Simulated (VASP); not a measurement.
# ZnSe in VASP: further runs

ZnSe is run at these levels: PBE+D3(BJ); tasks: single point.

All numbers are computed with VASP 6.6.1; they aren't measurements. Logs are shortened: lines on timing, memory, paths and dates and some standing lists are left out, and cuts for length are marked.

## Step 1: The cell of the first run

The cell holds a slab with vacuum, 4 atoms: a = 4.065 Å, b = 4.065 Å, c = 18.012 Å, α = 90.00°, β = 90.00°, γ = 120.00°.

## Step 2: Single point, PBE+D3(BJ)

The input, INCAR:

```
SYSTEM = ZnSe
PREC     = Accurate       ! precision mode
ENCUT    = 400            ! plane-wave cutoff, eV
EDIFF    = 1E-6           ! SCF threshold, eV
ISMEAR   = 0              ! smearing method
SIGMA    = 0.05           ! smearing width, eV
LREAL    = .False.        ! projectors in reciprocal space
LASPH    = .True.         ! aspherical terms in the spheres
NELM     = 120            ! most SCF steps
ALGO     = Normal         ! electronic algorithm
ISIF     = 2              ! what is computed and relaxed
LWAVE    = .False.        ! write WAVECAR
LCHARG   = .False.        ! write CHGCAR
LDIPOL   = .True.       
IDIPOL   = 3            
DIPOL    = 0.5 0.5 0.371
GGA      = PE             ! functional
IVDW     = 12             ! dispersion correction
NBANDS   = 26             ! bands
GGA_COMPAT= .False.      
NELMDL   = -8
```

The input, KPOINTS:

```
Automatic mesh
0
Gamma
  9 9 1
  0 0 0
```

The input, POSCAR:

```
ZnSe
1.0
    4.0653987219      0.0000000000      0.0000000000
   -2.0326993610      3.5207385697      0.0000000000
    0.0000000000      0.0000000000     18.0124953652
Zn Se
2 2
Direct
    0.3333333333      0.6666666667      0.2640526804
    0.3333333333      0.6666666667      0.4931296406
    0.6666666667      0.3333333333      0.2498265737
    0.6666666667      0.3333333333      0.4789035338
```

Potentials or basis: VASP PAW PBE potentials, release 64 (Zn, Se).

Launch:

```sh
$ cat potpaw_PBE.64/Zn/POTCAR potpaw_PBE.64/Se/POTCAR > POTCAR
$ mpirun -np 1 vasp_std > vasp.out
```

OUTCAR:

```text
SYSTEM = ZnSe
   PREC = Accurate
   ENCUT = 400
   EDIFF = 1E-6
   ISMEAR = 0
   LREAL = .False.
   LASPH = .True.
   NELM = 120
   ISIF = 2
   GGA = PE
   IVDW = 12
   NELMDL = -8
 IVDW          = 12

 ion  position               nearest neighbor table
   1  0.333  0.667  0.264-   3 2.36   3 2.36   3 2.36
   2  0.333  0.667  0.493-   4 2.36   4 2.36   4 2.36
   3  0.667  0.333  0.250-   1 2.36   1 2.36   1 2.36
   4  0.667  0.333  0.479-   2 2.36   2 2.36   2 2.36

  LATTYP: Found a hexagonal cell.
 ALAT       =     4.0653987219
 C/A-ratio  =     4.4306835805

  Lattice vectors:

 A1 = (   4.0653987219,   0.0000000000,   0.0000000000)
 A2 = (  -2.0326993610,   3.5207385697,   0.0000000000)
 A3 = (   0.0000000000,   0.0000000000,  18.0124953652)

Analysis of symmetry for initial positions (statically):
=====================================================================
 Subroutine PRICEL returns:
 Original cell was already a primitive cell.

 Routine SETGRP: Setting up the symmetry group for a
 hexagonal supercell.

 Subroutine GETGRP returns: Found  6 space group operations
 (whereof  6 operations were pure point group operations)
 out of a pool of 24 trial point group operations.

The static configuration has the point symmetry C_3v.

Analysis of symmetry for dynamics (positions and initial velocities):
=====================================================================
 Subroutine PRICEL returns:
 Original cell was already a primitive cell.

 Routine SETGRP: Setting up the symmetry group for a
 hexagonal supercell.

 Subroutine GETGRP returns: Found  6 space group operations
 (whereof  6 operations were pure point group operations)
 out of a pool of 24 trial point group operations.

The dynamic configuration has the point symmetry C_3v.

 Subroutine INISYM returns: Found  6 space group operations
 (whereof  6 operations are pure point group operations),
 and found     1 'primitive' translations

----------------------------------------------------------------------------------------

                                     Primitive cell

  volume of cell :     257.8166

  direct lattice vectors                    reciprocal lattice vectors
     4.065398722  0.000000000  0.000000000     0.245978333  0.142015657  0.000000000
    -2.032699361  3.520738570  0.000000000     0.000000000  0.284031313  0.000000000
     0.000000000  0.000000000 18.012495365     0.000000000  0.000000000  0.055517016

  length of vectors
     4.065398722  4.065398722 18.012495365     0.284031313  0.284031313  0.055517016

  position of ions in fractional coordinates (direct lattice)
     0.333333333  0.666666667  0.264052680
     0.333333333  0.666666667  0.493129641
     0.666666667  0.333333333  0.249826574
     0.666666667  0.333333333  0.478903534

  ion indices of the primitive-cell ions
   primitive index   ion index
                 1           1
                 2           2
                 3           3
                 4           4

----------------------------------------------------------------------------------------

 KPOINTS: Automatic mesh

Automatic generation of k-mesh.
 Grid dimensions read from file:
 generate k-points for:    9    9    1

 Generating k-lattice:

  Cartesian coordinates                     Fractional coordinates (reciprocal lattice)
     0.027330926  0.015779517  0.000000000     0.111111111 -0.000000000  0.000000000
     0.000000000  0.031559035  0.000000000     0.000000000  0.111111111  0.000000000
     0.000000000  0.000000000  0.055517016     0.000000000  0.000000000  1.000000000

  Length of vectors
     0.031559035  0.031559035  0.055517016

  Shift w.r.t. Gamma in fractional coordinates (k-lattice)
     0.000000000  0.000000000  0.000000000

 Subroutine IBZKPT returns following result:
 ===========================================

 Found     12 irreducible k-points:

 Following reciprocal coordinates:
            Coordinates               Weight
  0.000000  0.000000  0.000000      1.000000
  0.111111  0.000000  0.000000      6.000000
  0.222222  0.000000  0.000000      6.000000
  0.333333  0.000000  0.000000      6.000000
  0.444444  0.000000  0.000000      6.000000
  0.111111  0.111111  0.000000      6.000000
  0.222222  0.111111  0.000000     12.000000
  0.333333  0.111111  0.000000     12.000000
  0.444444  0.111111  0.000000      6.000000
  0.222222  0.222222  0.000000      6.000000
  0.333333  0.222222  0.000000     12.000000
  0.333333  0.333333  0.000000      2.000000
   k-points           NKPTS =     12   k-points in BZ     NKDIM =     12   number of bands    NBANDS=     26
   number of dos      NEDOS =    301   number of ions     NIONS =      4
   total plane-waves  NPLWV =  94080
   dimension x,y,z NGX =    28 NGY =   28 NGZ =  120
   dimension x,y,z NGXF=    56 NGYF=   56 NGZF=  240
   ions per type =               2   2
   NGX,Y,Z   is equivalent  to a cutoff of  11.45, 11.45, 11.08 a.u.
   NGXF,Y,Z  is equivalent  to a cutoff of  22.90, 22.90, 22.15 a.u.
 SYSTEM =  ZnSe
   PREC   = accura    normal or accurate (medium, high low for compatibility)
   ISTART =      0    job   : 0-new  1-cont  2-samecut
   ICHARG =      2    charge: 1-file 2-atom 10-const
   ISPIN  =      1    spin polarized calculation?
   LNONCOLLINEAR =      F non collinear calculations
   LSORBIT =      F    spin-orbit coupling
   LASPH  =      T    aspherical Exc in radial PAW
   ENCUT  =  400.0 eV  29.40 Ry    5.42 a.u.   6.63  6.63 29.37*2*pi/ulx,y,z
   NELM   =    120;   NELMIN=  2; NELMDL= -8     # of ELM steps
   EDIFF  = 0.1E-05   stopping-criterion for ELM
   LREAL  =      F    real-space projection
   EDIFFG = 0.1E-04   stopping-criterion for IOM
   NSW    =      0    number of steps for IOM
   IBRION =     -1    ionic relax: 0-MD 1-quasi-New 2-CG
   NFREE  =      0    steps in history (QN), initial steepest desc. (CG)
   ISIF   =      2    stress and relaxation
   ISYM   =      2    0-nonsym 1-usesym 2-fastsym
   POTIM  = 0.5000    time-step for ionic-motion
   TEBEG  =    0.0;   TEEND  =   0.0 temperature during run
   PSTRESS=    0.0 pullay stress
   NELECT =      36.0000    total number of electrons
   NUPDOWN=      -1.0000    fix difference up-down
   EMIN   =  10.00;   EMAX   =-10.00  energy-range for DOS
   EFERMI =   0.00;   METHOD = LEGACY
   ISMEAR =     0;   SIGMA  =   0.05  broadening in eV -4-tet -1-fermi 0-gaus
   EFERMI_NEDOS =   21; number of points for ismear=-14 and -15
   IALGO  =     38    algorithm
   IMIX   =      4    mixing-type and parameters
     AMIX     =   0.40;   BMIX     =  1.00
     AMIX_MAG =   1.60;   BMIX_MAG =  1.00
  volume/ion in A,a.u.               =      64.45       434.96
  Fermi-wavevector in a.u.,A,eV,Ry     =   0.849321  1.604985  9.814519  0.721347
  Thomas-Fermi vector in A             =   1.965124
   LORBIT       =      0    0 simple, 1 ext, 2 COOP (PROOUT), +10 PAW based schemes
   GGA     = PE    functional components
   LHFCALC =     F    Hartree Fock is set to
   AEXX    =    0.0000 exact exchange contribution
   IVDW    =    12    specifies the selected vdW correction
   LEPSILON=     F    determine dielectric tensor
   LRPA    =     F    only Hartree local field effects (RPA)
 non-spin polarized calculation
 Gauss-broadening in eV      SIGMA  =   0.05
  energy-cutoff  :      400.00
  volume of cell :      257.82
 maximum number of plane-waves:      4763
 NGX is ok and might be reduce to    28
   NGX = 13   NGY = 13   NGZ = 59

 number of electron      35.9999998 magnetization

 dipolmoment           0.000000      0.000000     -0.082718 electrons x Angstroem

 Free energy of the ion-electron system (eV)
  ---------------------------------------------------
  ext. energy  EPLUGINS =         0.00000000
  ---------------------------------------------------
  free energy    TOTEN  =       -11.03221528 eV

  energy without entropy =      -11.03221528  energy(sigma->0) =      -11.03221528

 E-fermi :  -2.8292     XC(G=0):  -4.1253

 val. band max:       -3.0827367281   @ k =   0.3333   0.3333   0.0000
 cond. band min:      -1.8952344780   @ k =   0.0000   0.0000   0.0000
 fundamental gap:      1.1875022501
 Fermi energy:        -2.8291839014

 k-point     1 :       0.0000    0.0000    0.0000
  band No.  band energies     occupation
      1     -15.9359      2.00000
      2     -15.4112      2.00000
      3     -10.0444      2.00000
      4     -10.0444      2.00000
      5      -9.6080      2.00000
      6      -9.6080      2.00000
[... 18 lines left out ...]
     25       2.9238      0.00000
     26       3.1416      0.00000

 k-point     2 :       0.1111    0.0000    0.0000
  band No.  band energies     occupation
      1     -15.8740      2.00000
      2     -15.3494      2.00000
      3     -10.0424      2.00000
      4     -10.0181      2.00000
      5      -9.6226      2.00000
      6      -9.6090      2.00000
[... 18 lines left out ...]
     25       3.0908      0.00000
     26       3.3477      0.00000

 k-point     3 :       0.2222    0.0000    0.0000
  band No.  band energies     occupation
      1     -15.7094      2.00000
      2     -15.1853      2.00000
      3     -10.0226      2.00000
      4      -9.9488      2.00000
      5      -9.6540      2.00000
      6      -9.6113      2.00000
[... 224 lines left out ...]
 k-point    11 :       0.3333    0.2222    0.0000
  band No.  band energies     occupation
      1     -15.3021      2.00000
      2     -14.7794      2.00000
      3      -9.8830      2.00000
      4      -9.7609      2.00000
      5      -9.6969      2.00000
      6      -9.6290      2.00000
[... 18 lines left out ...]
     25       4.5534      0.00000
     26       4.7851      0.00000

 k-point    12 :       0.3333    0.3333    0.0000
  band No.  band energies     occupation
      1     -15.2635      2.00000
      2     -14.7409      2.00000
      3      -9.8602      2.00000
      4      -9.7549      2.00000
      5      -9.6975      2.00000
      6      -9.6380      2.00000
[... 18 lines left out ...]
     25       4.5407      0.00000
     26       5.0790      0.00000

------------------------ aborting loop because EDIFF is reached ----------------------------------------

 vacuum level on the upper side and lower side of the slab       (xc-potential included)        -0.699         0.287

 Edisp (eV)   -0.73143

 E8    (eV) :    -0.3141

  FORCE on cell =-STRESS in cart. coord.  units (eV):
  Direction    XX          YY          ZZ          XY          YZ          ZX
  --------------------------------------------------------------------------------------
  -------------------------------------------------------------------------------------
  Total      -0.17048    -0.17048    -0.01216     0.00000    -0.00000     0.00000
  in kB      -1.05941    -1.05941    -0.07556     0.00000    -0.00000     0.00000
  external pressure =       -0.73 kB  Pullay stress =        0.00 kB

 VOLUME and BASIS-vectors are now :
 -----------------------------------------------------------------------------
  energy-cutoff  :      400.00
  volume of cell :      257.82
      direct lattice vectors                 reciprocal lattice vectors
     4.065398722  0.000000000  0.000000000     0.245978333  0.142015657  0.000000000
    -2.032699361  3.520738570  0.000000000     0.000000000  0.284031313  0.000000000
     0.000000000  0.000000000 18.012495365     0.000000000  0.000000000  0.055517016

 POSITION                                       TOTAL-FORCE (eV/Angst)
 -----------------------------------------------------------------------------------
     -0.00000      2.34716      4.75625        -0.000000     -0.000000      0.025815
     -0.00000      2.34716      8.88250         0.000000     -0.000000      0.017474
      2.03270      1.17358      4.50000        -0.000000      0.000000     -0.054651
      2.03270      1.17358      8.62625        -0.000000      0.000000      0.011362
 -----------------------------------------------------------------------------------
    total drift:                               -0.000014      0.000008      0.002196

  FREE ENERGIE OF THE ION-ELECTRON SYSTEM (eV)
  ---------------------------------------------------
  free  energy   TOTEN  =       -11.7636501471 eV

  energy  without entropy=      -11.7636501471  energy(sigma->0) =      -11.76365015

 vacuum level on the upper side and lower side of the slab         1.799         2.821
```

It took 56 s on 1 thread of Intel Xeon 6975P-C (Granite Rapids), shared host; peak memory 0.32 GiB.

What came out:

* Free energy: -11.7637 eV
* Largest force: 0.055 eV/Å
* Band gap on the k mesh: 1.19 eV, indirect (least direct gap 1.29 eV)
* Dispersion energy per atom: -0.183 eV

Forces in eV/Å, atoms in the order of the input:
```
Zn   0.000  0.000  0.026
Zn   0.000  0.000  0.017
Se   0.000  0.000 -0.055
Se   0.000  0.000  0.011
```

(Continued in part 2 of 2.)
